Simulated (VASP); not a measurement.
Here is a VASP 6.6.1 calculation.

File INCAR:

```
SYSTEM = Ru
PREC = Accurate
ENCUT = 520
EDIFF = 1E-6
ISMEAR = -1
SIGMA = 0.03
LREAL = .False.
LASPH = .True.
NELM = 60
ALGO = Normal
ISIF = 2
LWAVE = .False.
LCHARG = .False.
GGA = PE
NBANDS = 21
```

The input KPOINTS:

```
regular mesh
0
Gamma
  10 10 10
  0 0 0
```

Contents of POSCAR:

```
Ru
1.0
    0.0000000000      2.7086831726      2.7086831726
    2.7086831726      0.0000000000      2.7086831726
    2.7086831726      2.7086831726      0.0000000000
Ru
2
Direct
    0.0000000000      0.0000000000      0.0000000000
    0.2500000000      0.2500000000      0.2500000000
```

Potentials or basis: VASP PAW PBE potentials, release 64 (Ru_pv).

Run with:

```sh
$ cat potpaw_PBE.64/Ru_pv/POTCAR > POTCAR
$ mpirun -np 1 vasp_std > vasp.out
```

(1) What does it give for the pressure?

(2) Estimate the band gap on the k mesh.

## Answers

(1) 3.8 GPa.

(2) zero (band 14 reaches 7.77 eV, above the bottom of band 15 at 6.78 eV).

The PBE single point behind this (2 atoms in its input) took 48 s on one MPI rank of Intel Xeon 8259CL. The host was shared with other jobs.
